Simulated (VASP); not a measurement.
# Si3Ge (P-4m2) in VASP: a series of runs

Runs on Si3Ge. Level: PBE. Tasks: relaxation of cell and atoms, single point.

All numbers are computed with VASP 6.6.1; they aren't measurements. Logs are shortened: lines on timing, memory, paths and dates and some standing lists are left out, and cuts for length are marked.

## Step 1: The cell of the first run

It takes space group P-4m2 (No. 115, tetragonal). The conventional cell has a = 3.916 Å, b = 3.916 Å, c = 5.521 Å, α = 90.00°, β = 90.00°, γ = 90.00°. Si (site symmetry 2mm) has 2 Si at 2.38 Å and 2 Ge at 2.41 Å within 3.1 Å. Si (site symmetry -4m2) has 4 Si at 2.38 Å within 3.1 Å. Ge (site symmetry -4m2) has 4 Si at 2.41 Å within 3.2 Å.

## Step 2: Relaxation of cell and atoms, PBE

The input, INCAR:

```
PREC = Accurate ; ENCUT = 500
EDIFF = 1E-7 ; ISMEAR = 0
SIGMA = 0.02 ; LREAL = False
LASPH = True ; NELM = 120
ALGO = Normal ; ISIF = 3
LWAVE = False ; LCHARG = False
GGA = PE ; IBRION = 2
NSW = 100 ; EDIFFG = -0.01
GGA_COMPAT = False ; NELMIN = 4
```

The input, KPOINTS:

```
Automatic mesh
0
Gamma
  10 10 6
```

The input, POSCAR:

```
Si3Ge
1.0
    3.9157765130      0.0000000000      0.0000000000
    0.0000000000      3.9157765130      0.0000000000
    0.0000000000      0.0000000000      5.5214465675
Si Ge
3 1
Direct
    0.0000000000      0.5000000000      0.7440854079
    0.5000000000      0.0000000000      0.2559145921
    0.5000000000      0.5000000000      0.5000000000
    0.0000000000      0.0000000000      0.0000000000
```

Potentials or basis: VASP PAW PBE potentials, release 64 (Si, Ge_d).

Command:

```bash
$ cat potpaw_PBE.64/Si/POTCAR potpaw_PBE.64/Ge_d/POTCAR > POTCAR
$ mpirun -np 1 vasp_std > vasp.out
```

OUTCAR:

```text
PREC = Accurate
   ENCUT = 500
   EDIFF = 1E-7
   ISMEAR = 0
   LREAL = False
   LASPH = True
   NELM = 120
   ISIF = 3
   GGA = PE
   IBRION = 2
   NSW = 100
   EDIFFG = -0.01
   NELMIN = 4

 ion  position               nearest neighbor table
   1  0.000  0.500  0.744-   3 2.38   3 2.38   4 2.41   4 2.41
   2  0.500  0.000  0.256-   3 2.38   3 2.38   4 2.41   4 2.41
   3  0.500  0.500  0.500-   1 2.38   2 2.38   2 2.38   1 2.38
   4  0.000  0.000  0.000-   1 2.41   2 2.41   1 2.41   2 2.41

  LATTYP: Found a simple tetragonal cell.
 ALAT       =     3.9157765130
 C/A-ratio  =     1.4100515055

  Lattice vectors:

 A1 = (   3.9157765130,   0.0000000000,   0.0000000000)
 A2 = (   0.0000000000,   3.9157765130,   0.0000000000)
 A3 = (   0.0000000000,   0.0000000000,   5.5214465675)

Analysis of symmetry for initial positions (statically):
=====================================================================
 Subroutine PRICEL returns:
 Original cell was already a primitive cell.

 Routine SETGRP: Setting up the symmetry group for a
 simple tetragonal supercell.

 Subroutine GETGRP returns: Found  8 space group operations
 (whereof  8 operations were pure point group operations)
 out of a pool of 16 trial point group operations.

The static configuration has the point symmetry D_2d.

Analysis of symmetry for dynamics (positions and initial velocities):
=====================================================================
 Subroutine PRICEL returns:
 Original cell was already a primitive cell.

 Routine SETGRP: Setting up the symmetry group for a
 simple tetragonal supercell.

 Subroutine GETGRP returns: Found  8 space group operations
 (whereof  8 operations were pure point group operations)
 out of a pool of 16 trial point group operations.

The dynamic configuration has the point symmetry D_2d.

 Subroutine INISYM returns: Found  8 space group operations
 (whereof  8 operations are pure point group operations),
 and found     1 'primitive' translations

----------------------------------------------------------------------------------------

                                     Primitive cell

  volume of cell :      84.6620

  direct lattice vectors                    reciprocal lattice vectors
     3.915776513  0.000000000  0.000000000     0.255377189  0.000000000  0.000000000
[... 99 lines left out ...]
   TEBEG  =    0.0;   TEEND  =   0.0 temperature during run
   PSTRESS=    0.0 pullay stress
   NELECT =      26.0000    total number of electrons
   NUPDOWN=      -1.0000    fix difference up-down
   EMIN   =  10.00;   EMAX   =-10.00  energy-range for DOS
   EFERMI =   0.00;   METHOD = LEGACY
   ISMEAR =     0;   SIGMA  =   0.02  broadening in eV -4-tet -1-fermi 0-gaus
   EFERMI_NEDOS =   21; number of points for ismear=-14 and -15
   IALGO  =     38    algorithm
   IMIX   =      4    mixing-type and parameters
     AMIX     =   0.40;   BMIX     =  1.00
     AMIX_MAG =   1.60;   BMIX_MAG =  1.00
  volume/ion in A,a.u.               =      21.17       142.83
  Fermi-wavevector in a.u.,A,eV,Ry     =   1.104510  2.087222 16.598329  1.219943
  Thomas-Fermi vector in A             =   2.240984
   LORBIT       =      0    0 simple, 1 ext, 2 COOP (PROOUT), +10 PAW based schemes
   GGA     = PE    functional components
   LHFCALC =     F    Hartree Fock is set to
   AEXX    =    0.0000 exact exchange contribution
   IVDW    =     0    specifies the selected vdW correction
   LEPSILON=     F    determine dielectric tensor
   LRPA    =     F    only Hartree local field effects (RPA)
 conjugate gradient relaxation of ions
 non-spin polarized calculation
 Gauss-broadening in eV      SIGMA  =   0.02
  energy-cutoff  :      500.00
  volume of cell :       84.66
 maximum number of plane-waves:      2180
 NGX is ok and might be reduce to    30

--------------------------------------- Ionic step        1  -------------------------------------------

 number of electron      26.0000016 magnetization

 Free energy of the ion-electron system (eV)
  ---------------------------------------------------
  ext. energy  EPLUGINS =         0.00000000
  ---------------------------------------------------
  free energy    TOTEN  =       -20.73514722 eV

  energy without entropy =      -20.73514722  energy(sigma->0) =      -20.73514722

------------------------ aborting loop because EDIFF is reached ----------------------------------------

  FORCE on cell =-STRESS in cart. coord.  units (eV):
  Direction    XX          YY          ZZ          XY          YZ          ZX
  --------------------------------------------------------------------------------------
  -------------------------------------------------------------------------------------
  Total       -0.0901883     -0.0901883      0.0442918      0.0000000      0.0000000      0.0000000
  in kB       -1.7067583     -1.7067583      0.8381946      0.0000000      0.0000000      0.0000000
  external PRESSURE =      -0.8584406 kB  Pullay stress =       0.0000000 kB
[... 101 lines left out ...]
--------------------------------------- Ionic step        4  -------------------------------------------

 number of electron      26.0000017 magnetization

 Free energy of the ion-electron system (eV)
  ---------------------------------------------------
  ext. energy  EPLUGINS =         0.00000000
  ---------------------------------------------------
  free energy    TOTEN  =       -20.73529769 eV

  energy without entropy =      -20.73529769  energy(sigma->0) =      -20.73529769

 E-fermi :   5.5088     XC(G=0):  -9.4617

 val. band max:        5.3824701435   @ k =   0.0000   0.0000   0.0000
 cond. band min:       5.7626939911   @ k =   0.5000   0.5000   0.0000
 fundamental gap:      0.3802238476
 Fermi energy:         5.5088367294

 k-point     1 :       0.0000    0.0000    0.0000
  band No.  band energies     occupation
      1     -18.8328      2.00000
      2     -18.8229      2.00000
      3     -18.8229      2.00000
      4     -18.8028      2.00000
      5     -18.8001      2.00000
      6      -6.6538      2.00000
[... 457 lines left out ...]
      4     -18.8019      2.00000
      5     -18.8009      2.00000
      6      -6.2098      2.00000
[... 9 lines left out ...]
     16       8.5624      0.00000
     17       8.5866      0.00000

 [... further k-points ...]

------------------------ aborting loop because EDIFF is reached ----------------------------------------

  FORCE on cell =-STRESS in cart. coord.  units (eV):
  Direction    XX          YY          ZZ          XY          YZ          ZX
  --------------------------------------------------------------------------------------
  -------------------------------------------------------------------------------------
  Total        0.0030315      0.0030315     -0.0120262      0.0000000      0.0000000      0.0000000
  in kB        0.0574257      0.0574257     -0.2278165      0.0000000      0.0000000      0.0000000
  external PRESSURE =      -0.0376550 kB  Pullay stress =       0.0000000 kB
[... 19 lines left out ...]
  FREE ENERGIE OF THE ION-ELECTRON SYSTEM (eV)
  ---------------------------------------------------
  free  energy   TOTEN  =       -20.7352976933 eV

  energy  without entropy=      -20.7352976933  energy(sigma->0) =      -20.73529769

 reached required accuracy - stopping structural energy minimisation
```

OSZICAR:

```text
N       E                     dE             d eps       ncg     rms          rms(c)
DAV:   1     0.139808403633E+03    0.13981E+03   -0.12279E+04  3017   0.234E+03
DAV:   2    -0.299410159357E+01   -0.14280E+03   -0.13927E+03  3082   0.470E+02
DAV:   3    -0.204353098639E+02   -0.17441E+02   -0.17036E+02  3478   0.115E+02
[... 30 lines left out ...]
DAV:   3    -0.207353006747E+02    0.64223E-04   -0.11899E-04  4125   0.155E-01    0.958E-03
DAV:   4    -0.207352983477E+02    0.23270E-05   -0.12451E-05  3760   0.501E-02    0.542E-03
DAV:   5    -0.207352978652E+02    0.48253E-06   -0.57193E-07  3612   0.784E-03    0.189E-03
DAV:   6    -0.207352977242E+02    0.14099E-06   -0.96698E-08  1769   0.451E-03    0.534E-04
DAV:   7    -0.207352976933E+02    0.30898E-07   -0.17709E-08  1591   0.125E-03
   4 F= -.20735298E+02 E0= -.20735298E+02  d E =-.263021E-04
```

CONTCAR:

```text
Si3Ge
   1.00000000000000
     3.9104091485814414    0.0000000000000000    0.0000000000000000
     0.0000000000000000    3.9104091485814414    0.0000000000000000
     0.0000000000000000    0.0000000000000000    5.5310910130922144
  Si              Ge
     3     1
Direct
     0.0000000000000000    0.5000000000000000    0.7441473459880019
     0.5000000000000000    1.0000000000000000    0.2558526540119981
     0.5000000000000000    0.5000000000000000    0.5000000000000000
     0.0000000000000000    1.0000000000000000    0.0000000000000000

  0.00000000E+00  0.00000000E+00  0.00000000E+00
  0.00000000E+00  0.00000000E+00  0.00000000E+00
  0.00000000E+00  0.00000000E+00  0.00000000E+00
  0.00000000E+00  0.00000000E+00  0.00000000E+00
```

Run time: 2.9 min. Hardware: 1 thread of Intel Xeon Platinum 8488C (Sapphire Rapids), shared host; peak memory 0.25 GiB.

What came out:

```
Free energy                           : -20.7353 eV
Relaxed volume                        : 21.14 Å³/atom
Relaxed cell                          : a = 3.910 Å, b = 3.910 Å, c = 5.531 Å, α = 90.00°, β = 90.00°, γ = 90.00°
Space group after relaxing (to 0.1 Å) : P-4m2 (No. 115)
Energy gained by relaxing             : 0.0 meV/atom
Ionic steps                           : 4
Pressure after relaxing               : 0.0 GPa
Band gap on the k mesh                : 0.38 eV (least direct gap 0.68 eV)
```

The path:
| step | energy change (eV) | largest force (eV/Å) | pressure (GPa) | volume (Å³) |
| --- | --- | --- | --- | --- |
| 1 | 0.0000 | 0.0035 | -0.09 | 84.66 |
| 2 | -0.0001 | 0.0018 | 0.05 | 84.52 |
| 3 | -0.0001 | 0.0016 | 0.08 | 84.51 |
| 4 | -0.0002 | 0.0005 | 0.00 | 84.58 |

Final structure:
```
Si Ge
1.0
     3.91041    0.00000    0.00000
     0.00000    3.91041    0.00000
     0.00000    0.00000    5.53109
Si Ge
3 1
Direct
  0.00000 0.50000 0.74415
  0.50000 0.00000 0.25585
  0.50000 0.50000 0.50000
  0.00000 0.00000 0.00000
```

A k mesh can miss the band edges.

## Step 3: Single point, PBE

The input, INCAR:

```
SYSTEM = Si3Ge
PREC = Accurate ; ENCUT = 500
EDIFF = 1E-6 ; ISMEAR = 0
SIGMA = 0.02 ; LREAL = .FALSE.
LASPH = .TRUE. ; NELM = 120
ALGO = Normal ; ISIF = 2
LWAVE = .FALSE. ; LCHARG = .FALSE.
GGA = PE ; ISYM = 0
NBANDS = 21 ; GGA_COMPAT = .FALSE.
```

The input, KPOINTS:

```
Automatic mesh
0
G
  10 10 6
  0 0 0
```

The input, POSCAR:

```
Si3Ge
1.0
    3.9123760691      0.0000000000      0.0000000000
    0.0000000000      3.9123760691      0.0000000000
    0.0000000000      0.0000000000      5.5320638552
Si Ge
3 1
Direct
    0.0000000000      0.5000000000      0.7441286147
    0.5000000000      0.0000000000      0.2558713853
    0.5000000000      0.5000000000      0.5000000000
    0.0000000000      0.0000000000      0.0000000000
```

Potentials or basis: VASP PAW PBE potentials, release 64 (Si, Ge_d).

Command:

```bash
$ cat potpaw_PBE.64/Si/POTCAR potpaw_PBE.64/Ge_d/POTCAR > POTCAR
$ mpirun -np 1 vasp_std > vasp.out
```

Run time: 5.6 min. Hardware: 1 thread of Intel Xeon Platinum 8488C (Sapphire Rapids), shared host; peak memory 0.52 GiB.

The run converged. Its results:

```
Free energy            : -20.7353 eV
Pressure               : -0.1 GPa
Band gap on the k mesh : 0.38 eV (least direct gap 0.68 eV)
```

Levels at points of the mesh, in eV from the valence-band top:
```csv
k point,band 10,band 11,band 12,band 13,band 14,band 15,band 16,band 17
"(0.00, 0.00, 0.00)",-2.87,-0.05,0.00,0.00,0.68,0.84,2.24,2.53
"(0.50, 0.00, 0.00)",-3.73,-3.65,-1.51,-1.21,2.14,2.53,4.59,4.76
"(0.00, 0.50, 0.00)",-3.73,-3.65,-1.51,-1.21,2.14,2.53,4.59,4.76
"(0.50, 0.50, 0.00)",-2.92,-2.85,-2.85,-2.79,0.38,0.84,0.84,1.01
"(0.00, 0.00, 0.50)",-2.04,-2.04,-1.75,-1.75,0.93,1.26,3.07,3.17
"(0.50, 0.00, 0.50)",-1.42,-1.26,-1.22,-1.06,0.89,1.33,3.21,3.34
"(0.00, 0.50, 0.50)",-1.42,-1.26,-1.22,-1.06,0.89,1.33,3.21,3.34
"(0.50, 0.50, 0.50)",-3.79,-3.79,-3.79,-3.72,4.17,4.35,4.35,4.52
```

A k mesh can miss the band edges.
